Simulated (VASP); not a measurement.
# P in VASP: notebook

Runs on P. Level: PBE. Tasks: single point.

Program: VASP 6.6.1. These are calculated values, not measurements. Logs are shortened: lines on timing, memory, paths and dates and some standing lists are left out, and cuts for length are marked.

**1. The cell of the first run**

The structure is cubic, space group Pm-3m (No. 221). The conventional cell has a = 2.446 Å, b = 2.446 Å, c = 2.446 Å, α = 90.00°, β = 90.00°, γ = 90.00°. Within 3.2 Å of P (site symmetry m-3m) lie 6 P at 2.45 Å.

**2. Single point, PBE**

Input file INCAR:

```
PREC = Accurate
ENCUT = 500
EDIFF = 1E-6
ISMEAR = -1
SIGMA = 0.03
LREAL = F
LASPH = T
NELM = 120
ALGO = Normal
ISIF = 2
LWAVE = F
LCHARG = F
GGA = PE
NBANDS = 8
GGA_COMPAT = F
```

Input file KPOINTS:

```
Automatic mesh
0
Gamma
  21 21 21
```

Input file POSCAR:

```
P
1.0
    2.4463354221      0.0000000000      0.0000000000
    0.0000000000      2.4463354221      0.0000000000
    0.0000000000      0.0000000000      2.4463354221
P
1
Direct
    0.0000000000      0.0000000000      0.0000000000
```

Potentials or basis: VASP PAW PBE potentials, release 64 (P).

Command:

```sh
$ cat potpaw_PBE.64/P/POTCAR > POTCAR
$ mpirun -np 1 vasp_std > vasp.out
```

OUTCAR:

```text
PREC = Accurate
   ENCUT = 500
   EDIFF = 1E-6
   ISMEAR = -1
   LREAL = F
   LASPH = T
   NELM = 120
   ISIF = 2
   GGA = PE

 ion  position               nearest neighbor table
   1  0.000  0.000  0.000-

  LATTYP: Found a simple cubic cell.
 ALAT       =     2.4463354221

  Lattice vectors:

 A1 = (   2.4463354221,   0.0000000000,   0.0000000000)
 A2 = (   0.0000000000,   2.4463354221,   0.0000000000)
 A3 = (   0.0000000000,   0.0000000000,   2.4463354221)

Analysis of symmetry for initial positions (statically):
=====================================================================
 Subroutine PRICEL returns:
 Original cell was already a primitive cell.

 Routine SETGRP: Setting up the symmetry group for a
 simple cubic supercell.

 Subroutine GETGRP returns: Found 48 space group operations
 (whereof 48 operations were pure point group operations)
 out of a pool of 48 trial point group operations.

The static configuration has the point symmetry O_h .

Analysis of symmetry for dynamics (positions and initial velocities):
=====================================================================
 Subroutine PRICEL returns:
 Original cell was already a primitive cell.

 Routine SETGRP: Setting up the symmetry group for a
 simple cubic supercell.

 Subroutine GETGRP returns: Found 48 space group operations
 (whereof 48 operations were pure point group operations)
 out of a pool of 48 trial point group operations.

The dynamic configuration has the point symmetry O_h .

 Subroutine INISYM returns: Found 48 space group operations
 (whereof 48 operations are pure point group operations),
 and found     1 'primitive' translations

----------------------------------------------------------------------------------------

                                     Primitive cell

  volume of cell :      14.6402

  direct lattice vectors                    reciprocal lattice vectors
     2.446335422  0.000000000  0.000000000     0.408774688  0.000000000  0.000000000
     0.000000000  2.446335422  0.000000000     0.000000000  0.408774688  0.000000000
     0.000000000  0.000000000  2.446335422     0.000000000  0.000000000  0.408774688

  length of vectors
     2.446335422  2.446335422  2.446335422     0.408774688  0.408774688  0.408774688

  position of ions in fractional coordinates (direct lattice)
     0.000000000  0.000000000  0.000000000

  ion indices of the primitive-cell ions
   primitive index   ion index
                 1           1

----------------------------------------------------------------------------------------
[... 75 lines left out ...]
   NFREE  =      0    steps in history (QN), initial steepest desc. (CG)
   ISIF   =      2    stress and relaxation
   ISYM   =      2    0-nonsym 1-usesym 2-fastsym
   POTIM  = 0.5000    time-step for ionic-motion
   TEBEG  =    0.0;   TEEND  =   0.0 temperature during run
   PSTRESS=    0.0 pullay stress
   NELECT =       5.0000    total number of electrons
   NUPDOWN=      -1.0000    fix difference up-down
   EMIN   =  10.00;   EMAX   =-10.00  energy-range for DOS
   EFERMI =   0.00;   METHOD = LEGACY
   ISMEAR =    -1;   SIGMA  =   0.03  broadening in eV -4-tet -1-fermi 0-gaus
   EFERMI_NEDOS =   21; number of points for ismear=-14 and -15
   IALGO  =     38    algorithm
   IMIX   =      4    mixing-type and parameters
     AMIX     =   0.40;   BMIX     =  1.00
     AMIX_MAG =   1.60;   BMIX_MAG =  1.00
  volume/ion in A,a.u.               =      14.64        98.80
  Fermi-wavevector in a.u.,A,eV,Ry     =   1.144324  2.162458 17.816507  1.309476
  Thomas-Fermi vector in A             =   2.281016
   LORBIT       =      0    0 simple, 1 ext, 2 COOP (PROOUT), +10 PAW based schemes
   GGA     = PE    functional components
   LHFCALC =     F    Hartree Fock is set to
   AEXX    =    0.0000 exact exchange contribution
   IVDW    =     0    specifies the selected vdW correction
   LEPSILON=     F    determine dielectric tensor
   LRPA    =     F    only Hartree local field effects (RPA)
 non-spin polarized calculation
  energy-cutoff  :      500.00
  volume of cell :       14.64
 maximum number of plane-waves:       386
 NGX is ok and might be reduce to    18
   NGX =  9   NGY =  9   NGZ =  9

 number of electron       4.9999999 magnetization

 Free energy of the ion-electron system (eV)
  ---------------------------------------------------
  ext. energy  EPLUGINS =         0.00000000
  ---------------------------------------------------
  free energy    TOTEN  =        -5.27922648 eV

  energy without entropy =       -5.27865444  energy(sigma->0) =       -5.27894046

 E-fermi :   9.6046     XC(G=0): -11.2528

 val. band max:        9.5587431255   @ k =   0.4762   0.4286   0.4286
 cond. band min:       9.6110597895   @ k =   0.2381   0.1905   0.1905
 fundamental gap:      0.0523166640
 Fermi energy:         9.6046379482

 k-point     1 :       0.0000    0.0000    0.0000
  band No.  band energies     occupation
      1      -6.8762      2.00000
      2      14.5581      0.00000
      3      14.5581      0.00000
      4      14.5581      0.00000
      5      16.3808      0.00000
      6      16.3808      0.00000
      7      23.7862      0.00000
      8      33.9219      0.00000
[... 243 lines left out ...]
 k-point    24 :       0.1905    0.0952    0.0000
  band No.  band energies     occupation
      1      -5.8531      2.00000
      2       8.6155      2.00000
      3      12.6516      0.00000
      4      15.3515      0.00000
      5      18.6721      0.00000
      6      22.3689      0.00000
      7      26.4162      0.00000
      8      28.7591      0.00000

 [... further k-points ...]

------------------------ aborting loop because EDIFF is reached ----------------------------------------

  FORCE on cell =-STRESS in cart. coord.  units (eV):
  Direction    XX          YY          ZZ          XY          YZ          ZX
  --------------------------------------------------------------------------------------
  -------------------------------------------------------------------------------------
  Total        0.0010810      0.0010810      0.0010810     -0.0000000      0.0000000      0.0000000
  in kB        0.1183046      0.1183046      0.1183046     -0.0000000      0.0000000      0.0000000
  external PRESSURE =       0.1183046 kB  Pullay stress =       0.0000000 kB

 VOLUME and BASIS-vectors are now :
 -----------------------------------------------------------------------------
  energy-cutoff  :      500.00
  volume of cell :       14.64
      direct lattice vectors                 reciprocal lattice vectors
     2.446335422  0.000000000  0.000000000     0.408774688  0.000000000  0.000000000
     0.000000000  2.446335422  0.000000000     0.000000000  0.408774688  0.000000000
     0.000000000  0.000000000  2.446335422     0.000000000  0.000000000  0.408774688

 POSITION                                       TOTAL-FORCE (eV/Angst)
 -----------------------------------------------------------------------------------
      0.00000      0.00000      0.00000         0.000000      0.000000      0.000000
 -----------------------------------------------------------------------------------
    total drift:                               -0.000000      0.000000      0.000000

  FREE ENERGIE OF THE ION-ELECTRON SYSTEM (eV)
  ---------------------------------------------------
  free  energy   TOTEN  =        -5.2792264754 eV

  energy  without entropy=       -5.2786544396  energy(sigma->0) =       -5.27894046
```

stdout:

```text
POSCAR found type information on POSCAR P
 POSCAR found :  1 types and       1 ions
 scaLAPACK will be used
 LDA part: xc-table for (Slater+PW92), standard interpolation
 POSCAR, INCAR and KPOINTS ok, starting setup
 FFT: planning ... GRIDC
 FFT: planning ... GRID_SOFT
 FFT: planning ... GRID
 WAVECAR not read
 entering main loop
```

It took 25 s on 1 thread of Intel Xeon 8259CL, shared host; peak memory 0.13 GiB.

What came out:

| Quantity | Value |
| --- | --- |
| Free energy | -5.2792 eV |
| Pressure | 0.0 GPa |

Levels at points of the mesh, in eV from the Fermi level:
```tsv
k point	band 1	band 2	band 3	band 4	band 5	band 6	band 7
(0.00, 0.00, 0.00)	-16.48	4.95	4.95	4.95	6.78	6.78	14.18
```

**3. Single point, PBE (z stretched by -4 % at fixed volume)**

Input file INCAR:

```
ALGO = Normal ; EDIFF = 1E-6
ENCUT = 500 ; GGA = PE
GGA_COMPAT = False ; ISIF = 2
ISMEAR = -1 ; LASPH = True
LCHARG = False ; LREAL = False
LWAVE = False ; NBANDS = 8
NELM = 120 ; PREC = Accurate
SIGMA = 0.03
```

Input file KPOINTS:

```
k-points
0
Gamma
  15 15 15
```

Input file POSCAR:

```
P
1.0
    2.4967806350      0.0000000000      0.0000000000
    0.0000000000      2.4967806350      0.0000000000
    0.0000000000      0.0000000000      2.3484820052
P
1
Direct
    0.0000000000      0.0000000000      0.0000000000
```

Potentials or basis: VASP PAW PBE potentials, release 64 (P).

Command:

```sh
$ cat potpaw_PBE.64/P/POTCAR > POTCAR
$ mpirun -np 1 vasp_std > vasp.out
```

Wall time 29 s (1 thread of Intel Xeon 8259CL, shared host); peak memory 0.13 GiB.

Results (log left out):

| Quantity | Value |
| --- | --- |
| Free energy | -5.2458 eV |
| Pressure | 0.2 GPa |

Stress tensor (GPa, compression positive):
```
-5.02  0.00  0.00
 0.00 -5.02  0.00
 0.00  0.00 10.64
```

Levels at points of the mesh, in eV from the Fermi level:
```csv
k point,band 1,band 2,band 3,band 4,band 5,band 6,band 7
"(0.00, 0.00, 0.00)",-16.53,4.08,4.08,6.38,6.72,6.92,14.41
```
